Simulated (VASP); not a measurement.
A run of VASP 6.6.1 is set up as follows.

INCAR

```
SYSTEM = BaZrO3
PREC = Accurate
ENCUT = 600
EDIFF = 1E-6
ISMEAR = 0
SIGMA = 0.02
LREAL = .FALSE.
LASPH = .TRUE.
NELM = 120
ALGO = Normal
ISIF = 2
LWAVE = .FALSE.
LCHARG = .FALSE.
GGA = PE
NBANDS = 28
GGA_COMPAT = .FALSE.
```

File KPOINTS:

```
Automatic mesh
0
G
  6 6 6
  0 0 0
```

File POSCAR:

```
BaZrO3
1.0
    4.2272125058      0.0000000000      0.0000000000
    0.0000000000      4.2272125058      0.0000000000
    0.0000000000      0.0000000000      4.2272125058
Ba Zr O
1 1 3
Direct
    0.0000000000      0.0000000000      0.0000000000
    0.5000000000      0.5000000000      0.5000000000
    0.5000000000      0.5000000000      0.0000000000
    0.0000000000      0.5000000000      0.5000000000
    0.5000000000      0.0000000000      0.5000000000
```

Potentials or basis: VASP PAW PBE potentials, release 64 (Ba_sv, Zr_sv, O).

Launch:

```console
$ cat potpaw_PBE.64/Ba_sv/POTCAR potpaw_PBE.64/Zr_sv/POTCAR potpaw_PBE.64/O/POTCAR > POTCAR
$ mpirun -np 1 vasp_std > vasp.out
```

Q: Estimate the band gap on the k mesh.

A: 3.13 eV (least direct gap 3.38 eV).

Q: Estimate the pressure.

A: 0.8 GPa.

Caveat: spin-orbit coupling is left out, which moves the levels of the heavy elements. A k mesh can miss the band edges.

The PBE single point behind this (5 atoms in its input) took 39 s on one MPI rank of Intel Xeon (Emerald Rapids). The host was shared, so the time is rough.
